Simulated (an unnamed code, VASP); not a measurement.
## AlN in VASP and in the unnamed code

```
CELL_PARAMETERS angstrom
0.00000 2.17104 2.17104
2.17104 0.00000 2.17104
2.17104 2.17104 0.00000
ATOMIC_POSITIONS crystal
Al 0.00000 0.00000 0.00000
N 0.25000 0.25000 0.25000
```

Alike in both runs: functional LDA; k mesh 8 × 8 × 8; occupations gaussian, width 0.02 eV; no spin polarisation.

The unnamed code relaxed the structure, and its values are those at the end. VASP's run is a single point on that final structure, the one shown.

|  | VASP | unnamed code |
| --- | --- | --- |
| version | VASP 6.6.1 | unnamed code |
| potentials or method | VASP PAW LDA potentials, release 64 (Al, N), cutoff 600 eV | scalar-relativistic, plane waves, PAW |
| valence electrons in the cell | 8 | 8 |

|  | VASP | unnamed code | unnamed code less VASP |
| --- | --- | --- | --- |
| gap on the k mesh at the Fermi level (eV) | 3.23 | 3.25 | +0.019 |
| least direct gap on the mesh (eV) | 4.39 | 4.39 | -0.008 |
| pressure (GPa) | 0.6 | 0.0 | -0.57 |

LDA's correlation is that of Perdew and Zunger in VASP and of Perdew and Wang (1992) in the unnamed code.

Time and hardware:

|  | VASP | unnamed code |
| --- | --- | --- |
| wall time | not given | 1.2 s |
| run on | 1 core | 4 threads |
| processor | Intel Xeon 6975P-C | Intel Xeon 6975P-C (Granite Rapids) |
| launch command | `mpirun -np 1 vasp_std > vasp.out` | `dft run input.yaml --threads 4 --pin off --max-ram 10240MiB --backend cpu --events-out ev --progress --plain --runs-dir out` |

Each time is that of a single run on a host shared with other jobs, which can slow it. The unnamed code's time covers its whole relaxation, of 7 steps. The unnamed code was a development build. These times show the scale of the cost.
